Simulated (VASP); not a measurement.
TiS2: single point with PBE+D3(BJ)

TiS2, a slab with vacuum:

```
CELL_PARAMETERS angstrom
3.35543 0.00000 0.00000
-1.67772 2.90589 0.00000
0.00000 0.00000 32.00000
ATOMIC_POSITIONS crystal
Ti 0.00000 0.00000 0.50000
S 0.33333 0.66667 0.54509
S 0.66667 0.33333 0.45491
```

```yaml
Program: VASP 6.6.1
Task: single point
Functional: PBE
Dispersion: D3(BJ)
Potentials_or_basis: VASP PAW PBE potentials, release 64 (Ti_sv, S)
Cutoff: 400 eV
k_mesh: 15 × 15 × 1
Occupations: gaussian, width 0.1 eV
Spin: no spin polarisation
Dipole_correction: yes
Further_INCAR_settings: ALGO = Normal; EDIFF = 1e-06; NBANDS = 19; NELMDL = -8
```

```
Largest force                   : 0.061 eV/Å
Band gap on the k mesh          : zero (bands 12 and 13 overlap by 0.14 eV)
Dispersion energy per atom      : -0.279 eV
Work function of the upper face : 5.76 eV
Work function of the lower face : 5.76 eV
```

Forces on the atoms (eV/Å):
```
Ti   0.000  0.000  0.000
S    0.000  0.000 -0.061
S    0.000  0.000  0.061
```

Levels at points of the mesh, in eV from the Fermi level:
```tsv
k point	band 8	band 9	band 10	band 11	band 12	band 13	band 14	band 15	band 16	band 17
(0.00, 0.00, 0.00)	-2.62	-2.62	-1.51	0.18	0.18	0.55	0.55	1.07	3.72	3.72
```

It took 3.6 min on 1 thread of Intel Xeon 8481C, with other jobs on the host, peak memory 0.4 GiB.
